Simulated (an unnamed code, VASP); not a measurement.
FeGe: VASP beside the unnamed code

```xyz
6
Lattice="4.9976 0.0000 0.0000 -2.4988 4.3281 0.0000 0.0000 0.0000 4.1158" Properties=species:S:1:pos:R:3 pbc="T T T"
Ge    2.4988    1.4427    2.0579
Ge    0.0000    2.8854    2.0579
Ge    0.0000    0.0000    0.0000
Fe   -1.2494    2.1640    0.0000
Fe    1.2494    2.1640    0.0000
Fe    2.4988    0.0000    0.0000
```

Alike in both runs: task single point; functional PBEsol; k mesh 6 × 6 × 7; occupations fermi-dirac, width 0.05 eV; collinear spin.

```csv
,VASP,unnamed code
version,VASP 6.6.1,unnamed code
potentials or method,"VASP PAW PBE potentials, release 64 (Ge_d, Fe)",unnamed-code PAW
plane-wave cutoff (eV),520,420
valence electrons in the cell,66,90
```

```tsv
	VASP	unnamed code	unnamed code less VASP
gap on the k mesh at the Fermi level (eV)	none	none	-
pressure (GPa)	-10.1	-10.2	-0.13
traceless stress, the component that is largest in VASP (GPa)	-0.49	-0.46	+0.033
net moment per atom (μB)	0.71	0.71	+0.001
size of the moment on the site where the two differ most (μB)	0.09	0.07	-0.020
```

VASP's potentials were made for PBE, not for PBEsol. Site moments also hang on the region over which each program counts them. A gap of «none» marks a metal or a gap that the smearing closes. VASP's potentials hold 66 valence electrons a cell and the unnamed code's 90, so a difference there can come from the potentials and not from the codes.

Time and hardware:

- unnamed code: 21 s of wall time on 2 threads of an Arm Neoverse V1, started by `dft run input.yaml --threads 2 --pin off --max-ram 5632MiB --backend cpu --events-out ev --progress --plain --runs-dir out`.

Each run was timed once on a shared host, so it is rough. A run may also have computed things that aren't shown. The unnamed code was a development build.
